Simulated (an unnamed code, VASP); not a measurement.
**Hg: VASP beside the unnamed code**

```
Hg
1.0
     4.54000   -0.04540   -0.04540
    -2.30932    3.95446   -0.01662
    -0.03870   -0.03870    3.87000
Hg
3
Direct
  0.33333 0.66667 0.50000
  0.00000 0.00000 0.00000
  0.66667 0.33333 0.50000
```

Change from the starting cell: equal xy, yz and zx shear strains of -2 %.

Alike in both runs: task single point; functional PBEsol; k mesh 8 × 8 × 9; occupations fermi-dirac, width 0.05 eV; no spin polarisation.

|  | VASP | unnamed code |
| --- | --- | --- |
| version | VASP 6.6.1 | unnamed code |
| potentials or method | VASP PAW PBE potentials, release 64 (Hg), cutoff 520 eV | all-electron LAPW, scalar-relativistic |

The unnamed code gave:

| Item | Value |
| --- | --- |
| pressure (GPa) | 7.8 |
| traceless stress, the component that is largest in VASP (GPa) | -8.30 |
| rms of the force components (eV/Å) | 0.143 |

Task: Estimate VASP's values.

Result: Pressure (GPa): 8.7; traceless stress, the component that is largest in VASP (GPa): -8.88; rms of the force components (eV/Å): 0.152.

VASP's potentials were made for PBE, not for PBEsol. Atom by atom the forces differ by 0.009 eV/Å (rms over components). The unnamed code ran all-electron here, and VASP with PAW potentials.

Neither program's run includes spin-orbit coupling.

Run times:

|  | VASP | unnamed code |
| --- | --- | --- |
| wall time | not given | 167 s |
| run on | 1 core | 1 thread |
| processor | Intel Xeon 8259CL | AMD EPYC 9R45 (Zen 5) |
| launch command | `mpirun -np 1 vasp_std > vasp.out` | `dft run input.yaml --threads 1 --pin off --max-ram 4096MiB --backend cpu --events-out ev --progress --plain --runs-dir out` |

Each run was timed once on a shared host, so it is rough. A run may also have computed things that aren't shown. The unnamed code was a development build. These times show the scale of the cost.
